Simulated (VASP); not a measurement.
# BiH (P-6m2) in VASP: a series of runs

The runs below take BiH through relaxation of cell and atoms, single point, with PBE.

All numbers are computed with VASP 6.6.1; they aren't measurements. Logs are shortened: lines on timing, memory, paths and dates and some standing lists are left out, and cuts for length are marked.

## Step 1: The cell of the first run

It takes space group P-6m2 (No. 187, hexagonal). Conventional cell: a = 3.765 Å, b = 3.765 Å, c = 3.523 Å, α = 90.00°, β = 90.00°, γ = 120.00°. Bi (site symmetry -6m2) has 3 H at 2.17 Å within 2.9 Å. H (site symmetry -6m2) has 3 Bi at 2.17 Å within 2.9 Å.

The cell was generated, and may not be a known phase.

## Step 2: Relaxation of cell and atoms, PBE

The input, INCAR:

```
SYSTEM = BiH
PREC     = Accurate       ! precision mode
ENCUT    = 500            ! plane-wave cutoff, eV
EDIFF    = 1E-7           ! SCF threshold, eV
ISMEAR   = 0              ! smearing method
SIGMA    = 0.1            ! smearing width, eV
LREAL    = .FALSE.        ! projectors in reciprocal space
LASPH    = .TRUE.         ! aspherical terms in the spheres
NELM     = 120            ! most SCF steps
ALGO     = Normal         ! electronic algorithm
ISIF     = 3              ! what is computed and relaxed
LWAVE    = .FALSE.        ! write WAVECAR
LCHARG   = .FALSE.        ! write CHGCAR
GGA      = PE             ! functional
IBRION   = 2              ! ionic algorithm
NSW      = 90             ! ionic steps
EDIFFG   = -0.04          ! ionic threshold
GGA_COMPAT= .FALSE.      
NELMIN   = 4
```

The input, KPOINTS:

```
regular mesh
0
G
  6 6 6
  0 0 0
```

The input, POSCAR:

```
BiH
1.0
    3.7648636197      0.0000000000      0.0000000000
   -1.8824318098      3.2604675364      0.0000000000
    0.0000000000      0.0000000000      3.5230626122
Bi H
1 1
Direct
    0.0000000000      0.0000000000      0.0000000000
    0.6666666667      0.3333333333      0.0000000000
```

Potentials or basis: VASP PAW PBE potentials, release 64 (Bi_d, H).

The run is started by

```bash
$ cat potpaw_PBE.64/Bi_d/POTCAR potpaw_PBE.64/H/POTCAR > POTCAR
$ mpirun -np 1 vasp_std > vasp.out
```

OUTCAR:

```text
SYSTEM = BiH
   PREC = Accurate
   ENCUT = 500
   EDIFF = 1E-7
   ISMEAR = 0
   LREAL = .FALSE.
   LASPH = .TRUE.
   NELM = 120
   ISIF = 3
   GGA = PE
   IBRION = 2
   NSW = 90
   EDIFFG = -0.04
   NELMIN = 4

 ion  position               nearest neighbor table
   1  0.000  0.000  0.000-   2 2.17   2 2.17   2 2.17
   2  0.667  0.333  0.000-   1 2.17   1 2.17   1 2.17

  LATTYP: Found a hexagonal cell.
 ALAT       =     3.7648636197
 C/A-ratio  =     0.9357742984

  Lattice vectors:

 A1 = (   3.7648636197,   0.0000000000,   0.0000000000)
 A2 = (  -1.8824318098,   3.2604675364,   0.0000000000)
 A3 = (   0.0000000000,   0.0000000000,   3.5230626122)

Analysis of symmetry for initial positions (statically):
=====================================================================
 Subroutine PRICEL returns:
 Original cell was already a primitive cell.

 Routine SETGRP: Setting up the symmetry group for a
 hexagonal supercell.

 Subroutine GETGRP returns: Found 12 space group operations
 (whereof 12 operations were pure point group operations)
 out of a pool of 24 trial point group operations.

The static configuration has the point symmetry D_3h.

Analysis of symmetry for dynamics (positions and initial velocities):
=====================================================================
 Subroutine PRICEL returns:
 Original cell was already a primitive cell.

 Routine SETGRP: Setting up the symmetry group for a
 hexagonal supercell.

 Subroutine GETGRP returns: Found 12 space group operations
 (whereof 12 operations were pure point group operations)
 out of a pool of 24 trial point group operations.

The dynamic configuration has the point symmetry D_3h.

 Subroutine INISYM returns: Found 12 space group operations
 (whereof 12 operations are pure point group operations),
 and found     1 'primitive' translations

----------------------------------------------------------------------------------------

                                     Primitive cell

  volume of cell :      43.2464

  direct lattice vectors                    reciprocal lattice vectors
     3.764863620  0.000000000  0.000000000     0.265613871  0.153352240  0.000000000
    -1.882431810  3.260467536  0.000000000     0.000000000  0.306704480  0.000000000
     0.000000000  0.000000000  3.523062612     0.000000000  0.000000000  0.283843948

  length of vectors
     3.764863620  3.764863620  3.523062612     0.306704480  0.306704480  0.283843948

  position of ions in fractional coordinates (direct lattice)
     0.000000000  0.000000000  0.000000000
     0.666666667  0.333333333  0.000000000

[... 91 lines left out ...]
   ISMEAR =     0;   SIGMA  =   0.10  broadening in eV -4-tet -1-fermi 0-gaus
   EFERMI_NEDOS =   21; number of points for ismear=-14 and -15
   IALGO  =     38    algorithm
   IMIX   =      4    mixing-type and parameters
     AMIX     =   0.40;   BMIX     =  1.00
     AMIX_MAG =   1.60;   BMIX_MAG =  1.00
  volume/ion in A,a.u.               =      21.62       145.92
  Fermi-wavevector in a.u.,A,eV,Ry     =   1.175254  2.220908 18.792659  1.381221
  Thomas-Fermi vector in A             =   2.311637
   LORBIT       =      0    0 simple, 1 ext, 2 COOP (PROOUT), +10 PAW based schemes
   GGA     = PE    functional components
   LHFCALC =     F    Hartree Fock is set to
   AEXX    =    0.0000 exact exchange contribution
   IVDW    =     0    specifies the selected vdW correction
   LEPSILON=     F    determine dielectric tensor
   LRPA    =     F    only Hartree local field effects (RPA)
 conjugate gradient relaxation of ions
 non-spin polarized calculation
 Gauss-broadening in eV      SIGMA  =   0.10
  energy-cutoff  :      500.00
  volume of cell :       43.25
 maximum number of plane-waves:      1117
 NGX is ok and might be reduce to    28

--------------------------------------- Ionic step        1  -------------------------------------------

 number of electron      16.0000001 magnetization

 Free energy of the ion-electron system (eV)
  ---------------------------------------------------
  ext. energy  EPLUGINS =         0.00000000
  ---------------------------------------------------
  free energy    TOTEN  =        -6.30543699 eV

  energy without entropy =       -6.30266442  energy(sigma->0) =       -6.30405070

------------------------ aborting loop because EDIFF is reached ----------------------------------------

  FORCE on cell =-STRESS in cart. coord.  units (eV):
  Direction    XX          YY          ZZ          XY          YZ          ZX
  --------------------------------------------------------------------------------------
  -------------------------------------------------------------------------------------
  Total        0.3500515      0.3500515     -1.3141430      0.0000000      0.0000000      0.0000000
  in kB       12.9685965     12.9685965    -48.6859585      0.0000000      0.0000000      0.0000000
  external PRESSURE =      -7.5829218 kB  Pullay stress =       0.0000000 kB
[... 23 lines left out ...]
--------------------------------------- Ionic step        2  -------------------------------------------

 number of electron      15.9999996 magnetization

 E-fermi :   5.3157     XC(G=0):  -9.1395

 val. band max:        5.3062059691   @ k =   0.5000   0.0000   0.0000
 cond. band min:       5.5360826104   @ k =   0.0000   0.0000   0.3333
 fundamental gap:      0.2298766414
 Fermi energy:         5.3156829470

 k-point     1 :       0.0000    0.0000    0.0000
  band No.  band energies     occupation
      1     -17.8998      2.00000
      2     -17.8431      2.00000
      3     -17.8431      2.00000
      4     -17.7395      2.00000
      5     -17.7395      2.00000
      6      -7.7543      2.00000
      7       4.9133      2.00000
      8       7.2271      0.00000
      9       7.2271      0.00000
     10       7.7000      0.00000
     11      10.7035      0.00000
     12      12.9823      0.00000
[... 380 lines left out ...]
--------------------------------------- Ionic step        3  -------------------------------------------

 number of electron      16.0000008 magnetization

 Free energy of the ion-electron system (eV)
  ---------------------------------------------------
  ext. energy  EPLUGINS =         0.00000000
  ---------------------------------------------------
  free energy    TOTEN  =        -6.38432420 eV

  energy without entropy =       -6.38108931  energy(sigma->0) =       -6.38270676

 E-fermi :   5.6097     XC(G=0):  -9.2706

 val. band max:        5.6025008234   @ k =   0.3333   0.0000   0.0000
 cond. band min:       5.6194979582   @ k =   0.5000   0.0000   0.1667
 fundamental gap:      0.0169971348
 Fermi energy:         5.6096830931

 k-point     1 :       0.0000    0.0000    0.0000
  band No.  band energies     occupation
      1     -17.6906      2.00000
      2     -17.5373      2.00000
      3     -17.5373      2.00000
      4     -17.4367      2.00000
      5     -17.4367      2.00000
      6      -7.5911      2.00000
      7       4.9101      2.00000
      8       7.0319      0.00000
      9       7.0319      0.00000
     10       9.2172      0.00000
     11      11.3978      0.00000
     12      13.7293      0.00000
[... 374 lines left out ...]
  FREE ENERGIE OF THE ION-ELECTRON SYSTEM (eV)
  ---------------------------------------------------
  free  energy   TOTEN  =        -6.3843241976 eV

  energy  without entropy=       -6.3810893142  energy(sigma->0) =       -6.38270676

 reached required accuracy - stopping structural energy minimisation
```

It took 22 s on 1 thread of Intel Xeon (Emerald Rapids), shared host; peak memory 0.16 GiB.

What came out:

```
Free energy                           : -6.3843 eV
Relaxed volume                        : 20.68 Å³/atom
Relaxed cell                          : a = 3.851 Å, b = 3.851 Å, c = 3.222 Å, α = 90.00°, β = 90.00°, γ = 120.00°
Space group after relaxing (to 0.1 Å) : P-6m2 (No. 187)
Energy gained by relaxing             : 39.4 meV/atom
Ionic steps                           : 3
Pressure after relaxing               : 0.1 GPa
Band gap on the k mesh                : zero (bands 8 and 9 overlap by 2.83 eV)
```

The path:
```
step  energy change (eV)  largest force (eV/Å)  pressure (GPa)  volume (Å³)
   1              0.0000                0.0000           -0.76        43.25
   2             -0.0381                0.0000           -0.70        42.59
   3             -0.0789                0.0000            0.08        41.37
```

Final structure:
```cif
data_structure
_symmetry_space_group_name_H-M 'P 1'
_symmetry_Int_Tables_number 1
_cell_length_a 3.8506
_cell_length_b 3.8506
_cell_length_c 3.2217
_cell_angle_alpha 90.000
_cell_angle_beta 90.000
_cell_angle_gamma 120.000
_cell_volume 41.37
loop_
_atom_site_label
_atom_site_type_symbol
_atom_site_fract_x
_atom_site_fract_y
_atom_site_fract_z
_atom_site_occupancy
Bi1 Bi 0.00000 0.00000 0.00000 1
H1 H 0.66667 0.33333 0.00000 1
```

Caveat: spin-orbit coupling is left out, which moves the levels of the heavy elements.

## Step 3: Single point, PBE

This run uses another cell than the first one, of 20.74 Å³/atom.

The input, INCAR:

```
SYSTEM = BiH
PREC = Accurate ; ENCUT = 500
EDIFF = 1E-6 ; ISMEAR = 0
SIGMA = 0.1 ; LREAL = .False.
LASPH = .True. ; NELM = 120
ALGO = Normal ; ISIF = 2
LWAVE = .False. ; LCHARG = .False.
GGA = PE ; NBANDS = 15
GGA_COMPAT = .False.
```

The input, KPOINTS:

```
Automatic mesh
0
Gamma
  6 6 6
  0 0 0
```

The input, POSCAR:

```
BiH
1.0
    3.8554262391      0.0000000000      0.0000000000
   -1.9277131195      3.3388970655      0.0000000000
    0.0000000000      0.0000000000      3.2218052636
Bi H
1 1
Direct
    0.0000000000      0.0000000000      0.0000000000
    0.6666666667      0.3333333333      0.0000000000
```

Potentials or basis: VASP PAW PBE potentials, release 64 (Bi_d, H).

The run is started by

```bash
$ cat potpaw_PBE.64/Bi_d/POTCAR potpaw_PBE.64/H/POTCAR > POTCAR
$ mpirun -np 1 vasp_std > vasp.out
```

OUTCAR:

```text
SYSTEM = BiH
   PREC = Accurate
   ENCUT = 500
   EDIFF = 1E-6
   ISMEAR = 0
   LREAL = .False.
   LASPH = .True.
   NELM = 120
   ISIF = 2
   GGA = PE

 ion  position               nearest neighbor table
   1  0.000  0.000  0.000-   2 2.23   2 2.23   2 2.23
   2  0.667  0.333  0.000-   1 2.23   1 2.23   1 2.23

  LATTYP: Found a hexagonal cell.
 ALAT       =     3.8554262391
 C/A-ratio  =     0.8356547535

  Lattice vectors:

 A1 = (   3.8554262391,   0.0000000000,   0.0000000000)
 A2 = (  -1.9277131195,   3.3388970655,   0.0000000000)
 A3 = (   0.0000000000,   0.0000000000,   3.2218052636)
[... 617 lines left out ...]

  FORCE on cell =-STRESS in cart. coord.  units (eV):
  Direction    XX          YY          ZZ          XY          YZ          ZX
  --------------------------------------------------------------------------------------
  -------------------------------------------------------------------------------------
  Total       -0.0168935     -0.0168935     -0.0024578     -0.0000000      0.0000000      0.0000000
  in kB       -0.6526129     -0.6526129     -0.0949491     -0.0000000      0.0000000      0.0000000
  external PRESSURE =      -0.4667250 kB  Pullay stress =       0.0000000 kB

 VOLUME and BASIS-vectors are now :
 -----------------------------------------------------------------------------
  energy-cutoff  :      500.00
  volume of cell :       41.47
      direct lattice vectors                 reciprocal lattice vectors
     3.855426239  0.000000000  0.000000000     0.259374694  0.149750049  0.000000000
    -1.927713119  3.338897065  0.000000000     0.000000000  0.299500099  0.000000000
     0.000000000  0.000000000  3.221805264     0.000000000  0.000000000  0.310384992

 POSITION                                       TOTAL-FORCE (eV/Angst)
 -----------------------------------------------------------------------------------
      0.00000      0.00000      0.00000        -0.000000      0.000000      0.000000
      1.92771      1.11297      0.00000         0.000000      0.000000      0.000000
 -----------------------------------------------------------------------------------
    total drift:                                0.000000     -0.000000      0.000000

  FREE ENERGIE OF THE ION-ELECTRON SYSTEM (eV)
  ---------------------------------------------------
  free  energy   TOTEN  =        -6.3835230026 eV

  energy  without entropy=       -6.3802758082  energy(sigma->0) =       -6.38189941
```

Run time: 11 s. Hardware: 1 thread of Intel Xeon 8481C, shared host; peak memory 0.15 GiB.

Results:

```yaml
Free_energy: -6.3835 eV
Pressure: 0.0 GPa
Band_gap_on_the_k_mesh: zero (bands 8 and 9 overlap by 2.80 eV)
```

Levels at points of the mesh, in eV from the Fermi level:
| k point | band 4 | band 5 | band 6 | band 7 | band 8 | band 9 | band 10 | band 11 | band 12 | band 13 |
| --- | --- | --- | --- | --- | --- | --- | --- | --- | --- | --- |
| (0.00, 0.00, 0.00) | -23.04 | -23.04 | -13.18 | -0.70 | 1.41 | 1.41 | 3.63 | 5.79 | 7.61 | 7.61 |
| (0.50, 0.00, 0.00) | -23.06 | -23.04 | -11.54 | -6.53 | -0.35 | 1.00 | 5.16 | 8.72 | 10.37 | 11.72 |
| (0.00, 0.00, 0.50) | -23.13 | -22.99 | -11.37 | -4.74 | 0.34 | 3.26 | 3.26 | 7.71 | 9.22 | 10.00 |
| (0.50, 0.00, 0.50) | -23.07 | -22.94 | -9.63 | -5.25 | -3.27 | 1.47 | 2.57 | 2.94 | 7.37 | 8.39 |

Caveat: spin-orbit coupling is left out, which moves the levels of the heavy elements.

## Step 4: Relaxation of cell and atoms, PBE

This run uses another cell than the first one, of 19.41 Å³/atom.

The input, INCAR:

```
ALGO     = Normal         # electronic algorithm
EDIFF    = 1E-7           # SCF threshold, eV
EDIFFG   = -0.04          # ionic threshold
ENCUT    = 500            # plane-wave cutoff, eV
GGA      = PE             # functional
GGA_COMPAT= False        
IBRION   = 2              # ionic algorithm
ISIF     = 3              # what is computed and relaxed
ISMEAR   = 0              # smearing method
LASPH    = True           # aspherical terms in the spheres
LCHARG   = False          # write CHGCAR
LREAL    = False          # projectors in reciprocal space
LWAVE    = False          # write WAVECAR
NELM     = 120            # most SCF steps
NELMIN   = 4            
NSW      = 90             # ionic steps
PREC     = Accurate       # precision mode
SIGMA    = 0.1            # smearing width, eV
```

The input, KPOINTS:

```
k-points
0
Gamma
  6 6 4
```

The input, POSCAR:

```
BiH
1.0
    3.2842234500      0.0000000000      0.0000000000
   -1.6421117300      2.8442209400      0.0000000000
    0.0000000000      0.0000000000      4.1548537800
Bi H
1 1
Direct
    0.0000000000      0.0000000000      0.0000000000
    0.6666666700      0.3333333300      0.0000000000
```

The run is started by

```bash
$ cat potpaw_PBE.64/Bi_d/POTCAR potpaw_PBE.64/H/POTCAR > POTCAR
$ mpirun -np 1 vasp_std > vasp.out
```

Wall time 66 s (1 thread of Intel Xeon 8481C, shared host); peak memory 0.15 GiB.

Results (log left out):

* Free energy: -6.1608 eV
* Relaxed volume: 21.51 Å³/atom
* Relaxed cell: a = 3.760 Å, b = 3.760 Å, c = 3.512 Å, α = 90.00°, β = 90.00°, γ = 120.00°
* Space group after relaxing (to 0.1 Å): P-6m2 (No. 187)
* Energy gained by relaxing: 581.3 meV/atom
* Ionic steps: 12
* Pressure after relaxing: 0.0 GPa
* Band gap on the k mesh: zero (bands 8 and 9 overlap by 3.72 eV)

Stress tensor (GPa, compression positive):
```
-0.03  0.00  0.00
 0.00 -0.03  0.00
 0.00  0.00  0.19
```

The path:
| step | energy change (eV) | largest force (eV/Å) | pressure (GPa) | volume (Å³) |
| --- | --- | --- | --- | --- |
| 1 | 0.0000 | 0.0000 | 20.85 | 38.81 |
| 2 | -0.9347 | 0.0000 | -4.81 | 54.01 |
| 3 | -0.9903 | 0.0000 | -1.76 | 49.57 |
| 4 | -0.9924 | 0.0000 | -2.43 | 50.29 |
| 5 | -0.9923 | 0.0000 | -2.21 | 50.05 |
| 6 | -1.0703 | 0.0000 | -2.15 | 48.02 |
| 7 | -1.1267 | 0.0000 | 0.62 | 41.84 |
| 8 | -1.1557 | 0.0000 | -1.25 | 44.63 |
| 9 | -1.1598 | 0.0000 | -0.88 | 43.94 |
| 10 | -1.1598 | 0.0000 | -0.80 | 43.82 |
| 11 | -1.1622 | 0.0000 | 0.33 | 42.77 |
| 12 | -1.1625 | 0.0000 | 0.05 | 43.01 |

Final structure:
```
Bi H
1.0
     3.76050    0.00000    0.00000
    -1.88025    3.25669    0.00000
     0.00000    0.00000    3.51226
Bi H
1 1
Direct
  0.00000 0.00000 0.00000
  0.66667 0.33333 0.00000
```

Levels at points of the mesh, in eV from the Fermi level:
```
           k point  band 6  band 7  band 8  band 9  band 10  band 11
(0.00, 0.00, 0.00)  -12.88   -0.07    2.01    2.37     2.37     5.25
(0.50, 0.00, 0.00)  -10.93   -6.40    0.35    1.57     3.76     8.02
(0.00, 0.00, 0.50)  -11.82   -4.13    0.60    3.50     3.50     8.80
(0.50, 0.00, 0.50)   -9.82   -5.62   -2.29    1.48     2.77     2.96
```

Caveat: the k points lie up to 0.45 Å⁻¹ apart in the final cell, too coarse for converged energies and pressures of a metal; a cell axis changed by over 15 % at a fixed basis, so the end point is rough; spin-orbit coupling is left out, which moves the levels of the heavy elements.

## Step 5: Summary

| task | cell | k mesh | gap on the mesh (eV) | pressure (GPa) | relaxed volume (Å³/atom) |
| --- | --- | --- | --- | --- | --- |
| relaxation of cell and atoms | relaxed from a = 3.765, b = 3.765, c = 3.523 Å, angles 90.0, 90.0, 120.0°, 2 atoms | 6 × 6 × 6 | none | 0.1 | 20.68 |
| single point | a = 3.855, b = 3.855, c = 3.222 Å, angles 90.0, 90.0, 120.0°, 2 atoms | 6 × 6 × 6 | none | 0.0 | - |
| relaxation of cell and atoms | relaxed from a = 3.284, b = 3.284, c = 4.155 Å, angles 90.0, 90.0, 120.0°, 2 atoms | 6 × 6 × 4 | none | 0.0 | 21.51 |

Alike in all rows: level PBE; potentials or basis VASP PAW PBE potentials, release 64 (Bi_d, H); no spin polarisation; cutoff (eV) 500; smearing gaussian 0.1 eV.

Caveats: some runs use coarse meshes; spin-orbit coupling is left out, which moves the levels of the heavy elements; a cell axis changed by over 15 % at a fixed basis, so the end point is rough (at least some runs).

Total energies depend on the potentials used, so only differences within one code and one set of settings carry meaning.

The gap in the log of VASP goes by the Fermi energy; the results here count the filled bands.